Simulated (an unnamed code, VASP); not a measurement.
**SnP5 in VASP and in the unnamed code**

Contents of INCAR:

```
SYSTEM = SnP5
PREC = Accurate ; ENCUT = 500
EDIFF = 1E-7 ; ISMEAR = 0
SIGMA = 0.1 ; LREAL = .FALSE.
LASPH = .TRUE. ; NELM = 120
ALGO = Normal ; ISIF = 3
LWAVE = .FALSE. ; LCHARG = .FALSE.
GGA = PE ; IBRION = 2
NSW = 100 ; EDIFFG = -0.01
GGA_COMPAT = .FALSE. ; NELMIN = 4
```

File KPOINTS:

```
Automatic mesh
0
G
  8 8 8
  0 0 0
```

The input POSCAR:

```
SnP5
1.0
    0.0000000000      3.9008027569      3.9008027569
    3.9008027569      0.0000000000      3.9008027569
    3.9008027569      3.9008027569      0.0000000000
Sn P
1 5
Direct
    0.0000000000      0.0000000000      0.0000000000
    0.8086057741      0.3971314086      0.3971314086
    0.7500000000      0.7500000000      0.7500000000
    0.3971314086      0.3971314086      0.8086057741
    0.3971314086      0.8086057741      0.3971314086
    0.3971314086      0.3971314086      0.3971314086
```

Input for the unnamed code:

```yaml
crystal:
  lattice:
    - [0.0, 3.9008027569, 3.9008027569]
    - [3.9008027569, 0.0, 3.9008027569]
    - [3.9008027569, 3.9008027569, 0.0]
  atoms:
    - { symbol: Sn, position: [0.0, 0.0, 0.0] }
    - { symbol: P, position: [0.8086057741, 0.3971314086, 0.3971314086] }
    - { symbol: P, position: [0.75, 0.75, 0.75] }
    - { symbol: P, position: [0.3971314086, 0.3971314086, 0.8086057741] }
    - { symbol: P, position: [0.3971314086, 0.8086057741, 0.3971314086] }
    - { symbol: P, position: [0.3971314086, 0.3971314086, 0.3971314086] }
basis:
  ecutwfc: 420
kpoints:
  mp_grid: { grid: [8, 8, 8] }
hamiltonian:
  xc: pbe
scf:
  occupations: { method: gaussian, width: 0.1 }
output:
  forces: true
  stress: true
  eigenvalues: true
relax:
  adjacent_minimum: "off"
  f_tol: 0.01
  max_steps: 80
  cell: { stress_tol: 0.05 }
```

Change from the starting cell: species swapped into the Be5Au type (F-43m, No. 216).

Alike in both runs: task relaxation of cell and atoms; functional PBE; k mesh 8 × 8 × 8; occupations gaussian, width 0.1 eV; no spin polarisation.

```csv
,VASP,unnamed code
version,VASP 6.6.1,unnamed code
potentials or method,"VASP PAW PBE potentials, release 64 (Sn_d, P)","scalar-relativistic, plane waves, PAW"
plane-wave cutoff (eV),500,420
valence electrons in the cell,39,39
```

The unnamed code gave:

| Item | Value |
| --- | --- |
| gap on the k mesh at the Fermi level, each at its own relaxed structure (eV) | none |
| relaxed volume (Å³/atom) | 19.79 |
| relaxed length of the cell vector where the two differ most in proportion (Å) | 5.517 |

Task: Which values does VASP return?

Result: gap on the k mesh at the Fermi level, each at its own relaxed structure (eV): none; relaxed volume (Å³/atom): 19.82; relaxed length of the cell vector where the two differ most in proportion (Å): 5.519.

A gap of «none» marks a metal or a gap that the smearing closes.

Cost of the runs:

- unnamed code: 45 s of wall time on 1 thread of an Intel Xeon at 2.5 GHz (Skylake/Cascade Lake), started by `dft run input.yaml --threads 1 --pin off --max-ram 2560MiB --backend cpu --events-out ev --progress --plain --runs-dir out`.

Each time is that of a single run on a shared host, so it is rough. The unnamed code's time covers its whole relaxation, of 2 steps. The unnamed code was a development build. These times show the scale of the cost.
